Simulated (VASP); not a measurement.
Wanted: the native input for a VASP 6.6.1 run.

```yaml
Task: single point
Functional: PBE
Potentials_or_basis: VASP PAW PBE potentials, release 64 (Zr_sv, Si)
Cutoff: 520 eV
k_mesh: 8 × 8 × 8
Occupations: gaussian, width 0.1 eV
Spin: no spin polarisation
Dipole_correction: no
Further_INCAR_settings: ALGO = Fast; EDIFF = 1e-06; NBANDS = 39
```

The structure of Zr4Si3 lies in POSCAR:

```
Zr4Si3
1.0
   -3.2295483146      3.2295483146      3.2295483146
    3.2295483146     -3.2295483146      3.2295483146
    3.2295483146      3.2295483146     -3.2295483146
Zr Si
4 3
Direct
    0.6036003312      0.6036003312      0.6036003312
    0.0000000000      0.0000000000      0.3963996688
    0.0000000000      0.3963996688      0.0000000000
    0.3963996688      0.0000000000      0.0000000000
    0.0000000000      0.5000000000      0.5000000000
    0.5000000000      0.0000000000      0.5000000000
    0.5000000000      0.5000000000      0.0000000000
```

The cell was generated, and may not be a known phase.

The input as run:

INCAR

```
  PREC = Accurate
  ENCUT = 520
  EDIFF = 1E-6
  ISMEAR = 0
  SIGMA = 0.1
  LREAL = F
  LASPH = T
  NELM = 60
  ALGO = Fast
  ISIF = 2
  LWAVE = F
  LCHARG = T
  GGA = PE
  LELF = T
  LVHAR = T
  NBANDS = 39
```

KPOINTS

```
Automatic mesh
0
Gamma
  8 8 8
```

Potentials or basis: VASP PAW PBE potentials, release 64 (Zr_sv, Si).

Run with:

```bash
$ cat potpaw_PBE.64/Zr_sv/POTCAR potpaw_PBE.64/Si/POTCAR > POTCAR
$ mpirun -np 1 vasp_std > vasp.out
```

Results of the run:

```yaml
Pressure: 0.0 GPa
Band_gap_on_the_k_mesh: zero (bands 30 and 31 overlap by 1.12 eV)
```

Wall time 2.3 min on 1 thread of Intel(R) Xeon(R) 6975P-C (Granite Rapids) (shared host), peak memory 0.32 GiB.
